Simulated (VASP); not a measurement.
Set up this calculation in VASP 6.6.1, as the native input.

```
Task                    : single point
Functional              : PBE
Potentials or basis     : VASP PAW PBE potentials, release 64 (Ni, Al)
Cutoff                  : 520 eV
k mesh                  : 11 × 11 × 7
Occupations             : fermi-dirac, width 0.1 eV
Spin                    : no spin polarisation
Dipole correction       : no
k mesh for the DOS      : 17 × 17 × 11
Occupations for the DOS : tetrahedron
Further INCAR settings  : ALGO = Normal; EDIFF = 1e-07; NBANDS = 21
```

AlNi (NiAs type):

```
Ni Al
1.0
     3.61597    0.00000    0.00000
    -1.80798    3.13152    0.00000
     0.00000    0.00000    5.02485
Ni Al
2 2
Direct
  0.00000 0.00000 0.00000
  0.00000 0.00000 0.50000
  0.33333 0.66667 0.25000
  0.66667 0.33333 0.75000
```

The input as run:

POSCAR

```
AlNi
1.0
    3.6159650638      0.0000000000      0.0000000000
   -1.8079825319      3.1315176045      0.0000000000
    0.0000000000      0.0000000000      5.0248477278
Ni Al
2 2
Direct
    0.0000000000      0.0000000000      0.0000000000
    0.0000000000      0.0000000000      0.5000000000
    0.3333333333      0.6666666667      0.2500000000
    0.6666666667      0.3333333333      0.7500000000
```

INCAR.step1

```
PREC = Accurate
ENCUT = 520
EDIFF = 1E-7
ISMEAR = -1
SIGMA = 0.1
LREAL = F
LASPH = T
NELM = 60
ALGO = Normal
ISIF = 2
LWAVE = F
LCHARG = T
LMAXMIX = 4
GGA = PE
NBANDS = 21
```

KPOINTS.step1

```
Automatic mesh
0
Gamma
  11 11 7
```

INCAR.step2

```
PREC = Accurate
ENCUT = 520
EDIFF = 1E-7
ISMEAR = -5
SIGMA = 0.1
LREAL = F
LASPH = T
NELM = 60
ALGO = Normal
ISIF = 2
LWAVE = F
LCHARG = F
LMAXMIX = 4
GGA = PE
LORBIT = 11
NBANDS = 21
NEDOS = 1001
ICHARG = 11
```

KPOINTS.step2

```
Automatic mesh
0
Gamma
  17 17 11
```

Potentials or basis: VASP PAW PBE potentials, release 64 (Ni, Al).

The run is started by

```sh
$ cat potpaw_PBE.64/Ni/POTCAR potpaw_PBE.64/Al/POTCAR > POTCAR
$ cp INCAR.step1 INCAR
$ cp KPOINTS.step1 KPOINTS
$ mpirun -np 1 vasp_std > vasp.out
$ cp INCAR.step2 INCAR
$ cp KPOINTS.step2 KPOINTS
$ mpirun -np 1 vasp_std > vasp.out
```

Results of the run:

The valence electrons inside the program's atomic spheres are Ni 9.46; Al 0.79.

Wall time 2.3 min on 1 thread of AMD EPYC 9R45 96-Core Processor (Zen 5), on a shared host, peak memory 0.29 GiB.
